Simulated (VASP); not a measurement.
Crystal: Cl.

```
Cl
1.0
     3.65775    0.00000    0.00000
    -1.82887    3.16770    0.00000
     0.00000    0.00000    2.25840
Cl
1
Cartesian
  0.0000 0.0000 0.0000
```

```yaml
Program: VASP 6.6.1
Task: relaxation of cell and atoms
Functional: PBEsol
Potentials_or_basis: VASP PAW PBE potentials, release 64 (Cl)
Cutoff: 500 eV
k_mesh: 18 × 18 × 24
Occupations: gaussian, width 0.1 eV
Spin: no spin polarisation
```

At the start: pressure 0.7 GPa; volume 26.17 Å³/atom.

Problem. How do energy, volume and symmetry change on relaxing?

Solution. Over 10 steps the energy falls by 8.0 meV/atom and the volume is 24.47 Å³/atom (-6.5 %); space group P6/mmm (No. 191, to 0.1 Å) before and after.

Step by step:
```csv
step,energy change (eV),largest force (eV/Å),pressure (GPa),volume (Å³)
1,0.0000,0.0000,0.69,26.17
2,-0.0010,0.0000,-1.44,26.59
3,-0.0037,0.0000,-0.49,26.39
4,-0.0046,0.0000,-0.46,26.15
5,-0.0068,0.0000,-0.36,25.41
6,-0.0075,0.0000,0.00,23.97
7,-0.0080,0.0000,-0.19,24.60
8,-0.0080,0.0000,-0.16,24.52
9,-0.0073,0.0000,0.58,24.29
10,-0.0080,0.0000,-0.01,24.47
```

Final structure:
```xyz
1
Lattice="3.5134 0.0000 0.0000 -1.7567 3.0427 0.0000 0.0000 0.0000 2.2890" Properties=species:S:1:pos:R:3 pbc="T T T"
Cl    0.0000    0.0000    0.0000
```

Caveat: the PAW data sets were made with another functional, which shifts forces and pressure a little; an odd number of electrons without spin polarisation forces a metal; a magnetic or distorted state may lie lower.

Time and hardware: the PBEsol cell relaxation behind this needed 7.4 min (wall time) on one MPI rank of virtual AMD Turin. Launch command: `mpirun -np 1 vasp_std > vasp.out`. The host was shared with other jobs.
